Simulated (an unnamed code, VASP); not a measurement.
One calculation of CaF2, two programs

```
Ca F
1.0
     0.00000    2.75540    2.75540
     2.75540    0.00000    2.75540
     2.75540    2.75540    0.00000
Ca F
1 2
Cartesian
  0.0000 0.0000 0.0000
  1.3777 1.3777 1.3777
  4.1331 4.1331 4.1331
```

Alike in both runs: task relaxation of cell and atoms; functional PBE; k mesh 8 × 8 × 8; no spin polarisation.

```csv
,VASP,unnamed code
version,VASP 6.6.1,unnamed code
potentials or method,"VASP PAW PBE potentials, release 64 (Ca_sv, F)","scalar-relativistic, plane waves, PAW"
plane-wave cutoff (eV),600,420
occupations,"gaussian, width 0.01 eV",fixed
valence electrons in the cell,24,24
```

|  | VASP | unnamed code | unnamed code less VASP |
| --- | --- | --- | --- |
| gap on the k mesh at the Fermi level, each at its own relaxed structure (eV) | 7.11 | 7.14 | +0.026 |
| relaxed volume (Å³/atom) | 13.97 | 13.95 | -0.018 |
| relaxed length of the cell vector where the two differ most in proportion (Å) | 3.899 | 3.897 | -0.0017 |

Run times:

|  | VASP | unnamed code |
| --- | --- | --- |
| wall time | not given | 1.4 s |
| run on | 1 core | 4 threads |
| processor | Intel Xeon 8259CL | Arm Neoverse V2 |
| launch command | `mpirun -np 1 vasp_std > vasp.out` | `dft run input.yaml --threads 4 --pin off --max-ram 10240MiB --backend cpu --events-out ev --progress --plain --runs-dir out` |

Each run was timed once on a shared host, so it is rough. The unnamed code's time covers its whole relaxation, of 3 steps. The unnamed code was a development build. These times show the scale of the cost.
